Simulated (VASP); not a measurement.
# CdSe (P6_3mc) in VASP: dielectric tensor with LDA

Aim: the dielectric tensor of CdSe with LDA.

Everything below comes from runs of VASP 6.6.1. Logs are shortened: lines on timing, memory, paths and dates and some standing lists are left out, and cuts for length are marked.

**1. The cell of the first run**

Symmetry: P6_3mc, No. 186, hexagonal system. The conventional cell has a = 4.300 Å, b = 4.300 Å, c = 7.020 Å, α = 90.00°, β = 90.00°, γ = 120.00°. Within 3.4 Å of Cd (site symmetry 3m) lie 4 Se at 2.61 to 2.70 Å. Se (site symmetry 3m) has 4 Cd at 2.61 to 2.70 Å within 3.4 Å.

**2. Dielectric tensor, LDA**

INCAR reads:

```
PREC = Accurate
ENCUT = 400
EDIFF = 1E-8
ISMEAR = 0
SIGMA = 0.01
LREAL = F
LASPH = T
NELM = 120
ALGO = Normal
ISIF = 2
LWAVE = F
LCHARG = F
GGA = CA
LEPSILON = T
GGA_COMPAT = F
```

KPOINTS reads:

```
regular mesh
0
Gamma
  6 6 3
```

POSCAR reads:

```
CdSe
1.0
    4.3000000000      0.0000000000      0.0000000000
   -2.1500000000      3.7239092363      0.0000000000
    0.0000000000      0.0000000000      7.0200000000
Cd Se
2 2
Direct
    0.3333330000      0.6666670000      0.0000000000
    0.6666670000      0.3333330000      0.5000000000
    0.3333330000      0.6666670000      0.3850000000
    0.6666670000      0.3333330000      0.8850000000
```

Potentials or basis: VASP PAW LDA potentials, release 64 (Cd, Se).

Run with:

```
cat potpaw_LDA.64/Cd/POTCAR potpaw_LDA.64/Se/POTCAR > POTCAR
mpirun -np 1 vasp_std > vasp.out
```

OUTCAR:

```text
PREC = Accurate
   ENCUT = 400
   EDIFF = 1E-8
   ISMEAR = 0
   LREAL = F
   LASPH = T
   NELM = 120
   ISIF = 2
   GGA = CA
   LEPSILON = T

 ion  position               nearest neighbor table
   1  0.333  0.667  0.000-   4 2.61   4 2.61   4 2.61   3 2.70
   2  0.667  0.333  0.500-   3 2.61   3 2.61   3 2.61   4 2.70
   3  0.333  0.667  0.385-   2 2.61   2 2.61   2 2.61   1 2.70
   4  0.667  0.333  0.885-   1 2.61   1 2.61   1 2.61   2 2.70

  LATTYP: Found a hexagonal cell.
 ALAT       =     4.3000000000
 C/A-ratio  =     1.6325581395

  Lattice vectors:

 A1 = (   4.3000000000,   0.0000000000,   0.0000000000)
 A2 = (  -2.1500000000,   3.7239092363,   0.0000000000)
 A3 = (   0.0000000000,   0.0000000000,   7.0200000000)

Analysis of symmetry for initial positions (statically):
=====================================================================
 Subroutine PRICEL returns:
 Original cell was already a primitive cell.

 Routine SETGRP: Setting up the symmetry group for a
 hexagonal supercell.

 Subroutine GETGRP returns: Found 12 space group operations
 (whereof  6 operations were pure point group operations)
 out of a pool of 24 trial point group operations.

The static configuration has the point symmetry C_3v.
 The point group associated with its full space group is C_6v.

Analysis of symmetry for dynamics (positions and initial velocities):
=====================================================================
 Subroutine PRICEL returns:
 Original cell was already a primitive cell.

 Routine SETGRP: Setting up the symmetry group for a
 hexagonal supercell.

 Subroutine GETGRP returns: Found 12 space group operations
 (whereof  6 operations were pure point group operations)
 out of a pool of 24 trial point group operations.

The dynamic configuration has the point symmetry C_3v.
 The point group associated with its full space group is C_6v.

 Subroutine INISYM returns: Found 12 space group operations
 (whereof  6 operations are pure point group operations),
 and found     1 'primitive' translations

----------------------------------------------------------------------------------------

                                     Primitive cell

  volume of cell :     112.4099

  direct lattice vectors                    reciprocal lattice vectors
     4.300000000  0.000000000  0.000000000     0.232558140  0.134267504  0.000000000
    -2.150000000  3.723909236  0.000000000     0.000000000  0.268535009  0.000000000
     0.000000000  0.000000000  7.020000000     0.000000000  0.000000000  0.142450142

  length of vectors
     4.300000000  4.300000000  7.020000000     0.268535009  0.268535009  0.142450142

  position of ions in fractional coordinates (direct lattice)
     0.333333000  0.666667000  0.000000000
     0.666667000  0.333333000  0.500000000
     0.333333000  0.666667000  0.385000000
     0.666667000  0.333333000  0.885000000

  ion indices of the primitive-cell ions
   primitive index   ion index
                 1           1
                 2           2
                 3           3
                 4           4

----------------------------------------------------------------------------------------

 KPOINTS: regular mesh

Automatic generation of k-mesh.
 Grid dimensions read from file:
 generate k-points for:    6    6    3

 Generating k-lattice:

  Cartesian coordinates                     Fractional coordinates (reciprocal lattice)
     0.038759690  0.022377917  0.000000000     0.166666667  0.000000000  0.000000000
     0.000000000  0.044755835  0.000000000     0.000000000  0.166666667  0.000000000
     0.000000000  0.000000000  0.047483381     0.000000000  0.000000000  0.333333333

  Length of vectors
     0.044755835  0.044755835  0.047483381

  Shift w.r.t. Gamma in fractional coordinates (k-lattice)
     0.000000000  0.000000000  0.000000000

 Subroutine IBZKPT returns following result:
 ===========================================

 Found     14 irreducible k-points:

 Following reciprocal coordinates:
            Coordinates               Weight
  0.000000  0.000000  0.000000      1.000000
  0.166667 -0.000000  0.000000      6.000000
  0.333333 -0.000000  0.000000      6.000000
  0.500000 -0.000000  0.000000      3.000000
  0.166667  0.166667  0.000000      6.000000
  0.333333  0.166667  0.000000     12.000000
  0.333333  0.333333  0.000000      2.000000
  0.000000  0.000000  0.333333      2.000000
  0.166667 -0.000000  0.333333     12.000000
[... 19 lines left out ...]
   LSORBIT =      F    spin-orbit coupling
   LASPH  =      T    aspherical Exc in radial PAW
   ENCUT  =  400.0 eV  29.40 Ry    5.42 a.u.   7.01  7.01 11.45*2*pi/ulx,y,z
   NELM   =    120;   NELMIN=  2; NELMDL= -5     # of ELM steps
   EDIFF  = 0.1E-07   stopping-criterion for ELM
   LREAL  =      F    real-space projection
   EDIFFG = 0.1E-06   stopping-criterion for IOM
   NSW    =      0    number of steps for IOM
   IBRION =     -1    ionic relax: 0-MD 1-quasi-New 2-CG
   NFREE  =      0    steps in history (QN), initial steepest desc. (CG)
   ISIF   =      2    stress and relaxation
   ISYM   =      2    0-nonsym 1-usesym 2-fastsym
   POTIM  = 0.5000    time-step for ionic-motion
   TEBEG  =    0.0;   TEEND  =   0.0 temperature during run
   PSTRESS=    0.0 pullay stress
   NELECT =      36.0000    total number of electrons
   NUPDOWN=      -1.0000    fix difference up-down
   EMIN   =  10.00;   EMAX   =-10.00  energy-range for DOS
   EFERMI =   0.00;   METHOD = LEGACY
   ISMEAR =     0;   SIGMA  =   0.01  broadening in eV -4-tet -1-fermi 0-gaus
   EFERMI_NEDOS =   21; number of points for ismear=-14 and -15
   IALGO  =     38    algorithm
   IMIX   =      4    mixing-type and parameters
     AMIX     =   0.40;   BMIX     =  1.00
     AMIX_MAG =   1.60;   BMIX_MAG =  1.00
  volume/ion in A,a.u.               =      28.10       189.64
  Fermi-wavevector in a.u.,A,eV,Ry     =   1.120059  2.116604 17.068937  1.254531
  Thomas-Fermi vector in A             =   2.256702
   LORBIT       =      0    0 simple, 1 ext, 2 COOP (PROOUT), +10 PAW based schemes
   GGA     = CA    functional components
   LHFCALC =     F    Hartree Fock is set to
   AEXX    =    0.0000 exact exchange contribution
   IVDW    =     0    specifies the selected vdW correction
   LEPSILON=     T    determine dielectric tensor
   LRPA    =     F    only Hartree local field effects (RPA)
 non-spin polarized calculation
 Gauss-broadening in eV      SIGMA  =   0.01
  energy-cutoff  :      400.00
  volume of cell :      112.41
 maximum number of plane-waves:      2067
 NGX is ok and might be reduce to    28

--------------------------------------- Ionic step        1  -------------------------------------------

 number of electron      35.9999994 magnetization

 E-fermi :   0.8930     XC(G=0):  -9.2868

 val. band max:        0.8079276397   @ k =   0.0000   0.0000   0.0000
 cond. band min:       1.2650494090   @ k =   0.0000   0.0000   0.0000
 fundamental gap:      0.4571217693
 Fermi energy:         0.8930420369

 k-point     1 :       0.0000    0.0000    0.0000
  band No.  band energies     occupation
      1     -11.8377      2.00000
      2     -11.4644      2.00000
      3      -7.1443      2.00000
      4      -7.1443      2.00000
      5      -7.0885      2.00000
      6      -7.0885      2.00000
[... 339 lines left out ...]
     21       5.7784      0.00000
     22       6.9587      0.00000

  FORCE on cell =-STRESS in cart. coord.  units (eV):
  Direction    XX          YY          ZZ          XY          YZ          ZX
  --------------------------------------------------------------------------------------
  -------------------------------------------------------------------------------------
  Total       -0.8342725     -0.8342725     -2.0222403      0.0000000     -0.0000000      0.0000000
  in kB      -11.8908762    -11.8908762    -28.8229666      0.0000000     -0.0000000      0.0000000
  external PRESSURE =     -17.5349063 kB  Pullay stress =       0.0000000 kB

 VOLUME and BASIS-vectors are now :
 -----------------------------------------------------------------------------
  energy-cutoff  :      400.00
  volume of cell :      112.41
      direct lattice vectors                 reciprocal lattice vectors
     4.300000000  0.000000000  0.000000000     0.232558140  0.134267504  0.000000000
    -2.150000000  3.723909236  0.000000000     0.000000000  0.268535009  0.000000000
     0.000000000  0.000000000  7.020000000     0.000000000  0.000000000  0.142450142

 POSITION                                       TOTAL-FORCE (eV/Angst)
 -----------------------------------------------------------------------------------
     -0.00000      2.48261      0.00000         0.000000     -0.000000      0.265842
      2.15000      1.24130      3.51000        -0.000000      0.000000      0.265842
     -0.00000      2.48261      2.70270        -0.000000      0.000000     -0.265842
      2.15000      1.24130      6.21270         0.000000     -0.000000     -0.265842
 -----------------------------------------------------------------------------------
    total drift:                               -0.001300      0.000751      0.000089

  FREE ENERGIE OF THE ION-ELECTRON SYSTEM (eV)
  ---------------------------------------------------
  free  energy   TOTEN  =       -13.4742372221 eV

  energy  without entropy=      -13.4742372221  energy(sigma->0) =      -13.47423722

 HEAD OF MICROSCOPIC STATIC DIELECTRIC TENSOR (INDEPENDENT PARTICLE, excluding Hartree and local field effects)
 ------------------------------------------------------
          30.043920     0.000000     0.000000
           0.000000    30.043920    -0.000000
           0.000000    -0.000000    29.890529
 ------------------------------------------------------

 Free energy of the ion-electron system (eV)
  ---------------------------------------------------
  ---------------------------------------------------
  free energy    TOTEN  =        -9.06154737 eV

  energy without entropy =       -9.06154737

------------------------ aborting loop because EDIFF is reached ----------------------------------------

--------------------------------------- Ionic step        2  -------------------------------------------

------------------------ aborting loop because EDIFF is reached ----------------------------------------

--------------------------------------- Ionic step        3  -------------------------------------------

 Free energy of the ion-electron system (eV)
  ---------------------------------------------------
  ---------------------------------------------------
  free energy    TOTEN  =        -9.02606883 eV

  energy without entropy =       -9.02606883

------------------------ aborting loop because EDIFF is reached ----------------------------------------

 PIEZOELECTRIC TENSOR FIELD DIRECTION 3  (e Angst)
 -----------------------------------------------------------------------------
     2.91335  0.00000  0.00000           ( -0.02787  0.00000  0.00000)
     0.00000  2.91335 -0.00000           (  0.00000 -0.02787  0.00000)
     0.00000 -0.00000 -7.62960           (  0.00000  0.00000  0.08914)

 PIEZOELECTRIC TENSOR FIELD DIRECTION 3  (C/m^2)
 -----------------------------------------------------------------------------
     0.41524  0.00000  0.00000
     0.00000  0.41524 -0.00000
     0.00000 -0.00000 -1.08745

 MACROSCOPIC STATIC DIELECTRIC TENSOR (including local field effects in DFT)
 ------------------------------------------------------
          29.533578     0.000000     0.000000
          -0.000000    29.533578    -0.000000
           0.000000     0.000000    29.436609
 ------------------------------------------------------

 PIEZOELECTRIC TENSOR (including local field effects)  for field in x, y, z        (e  Angst)
          XX          YY          ZZ          XY          YZ          ZX
  --------------------------------------------------------------------------------
  x     0.00000    -0.00000     0.00000     0.00000     0.00000     3.76392
  y     0.00000    -0.00000    -0.00000     0.00000     3.76392     0.00000
  z     2.91335     2.91335    -7.62960     0.00000    -0.00000     0.00000

 PIEZOELECTRIC TENSOR (including local field effects)  for field in x, y, z        (C/m^2)
          XX          YY          ZZ          XY          YZ          ZX
  --------------------------------------------------------------------------------
  x     0.00000    -0.00000     0.00000     0.00000     0.00000     0.53647
  y     0.00000    -0.00000    -0.00000     0.00000     0.53647     0.00000
  z     0.41524     0.41524    -1.08745     0.00000    -0.00000     0.00000

 BORN EFFECTIVE CHARGES (including local field effects) (in |e|, cummulative output)
 ---------------------------------------------------------------------------------
 ion    1
    1     2.56019     0.00000     0.00000
    2     0.00000     2.56019     0.00000
    3     0.00000     0.00000     2.67400
 ion    2
    1     2.56019     0.00000     0.00000
    2     0.00000     2.56019     0.00000
    3     0.00000    -0.00000     2.67400
 ion    3
    1    -2.56019     0.00000     0.00000
    2     0.00000    -2.56019    -0.00000
    3     0.00000    -0.00000    -2.67400
 ion    4
    1    -2.56019     0.00000     0.00000
    2    -0.00000    -2.56019     0.00000
    3    -0.00000     0.00000    -2.67400
```

Wall time 7.3 min (1 thread of Intel Xeon 8481C, shared host); peak memory 0.28 GiB.

What came out:

| Quantity | Value |
| --- | --- |
| Band gap on the k mesh | 0.46 eV |
| Electronic dielectric tensor (diagonal) | 29.53, 29.53, 29.44 |
| Born charges (mean of the diagonal) | Cd +2.60; Se -2.60 e |

Electronic dielectric tensor:
```
29.53  0.00  0.00
 0.00 29.53  0.00
 0.00  0.00 29.44
```

Born effective charge tensors (e):
atom 1, Cd
```
2.56 0.00 0.00
0.00 2.56 0.00
0.00 0.00 2.67
```
atom 2, Cd
```
2.56 0.00 0.00
0.00 2.56 0.00
0.00 0.00 2.67
```
atom 3, Se
```
-2.56  0.00  0.00
 0.00 -2.56  0.00
 0.00  0.00 -2.67
```
atom 4, Se
```
-2.56  0.00  0.00
 0.00 -2.56  0.00
 0.00  0.00 -2.67
```

Caveat: the gap is small at this level, which inflates the dielectric constant; semilocal functionals underestimate gaps, and a narrow one can read as zero. A hybrid or GW would open this gap; LDA tends to underestimate it.
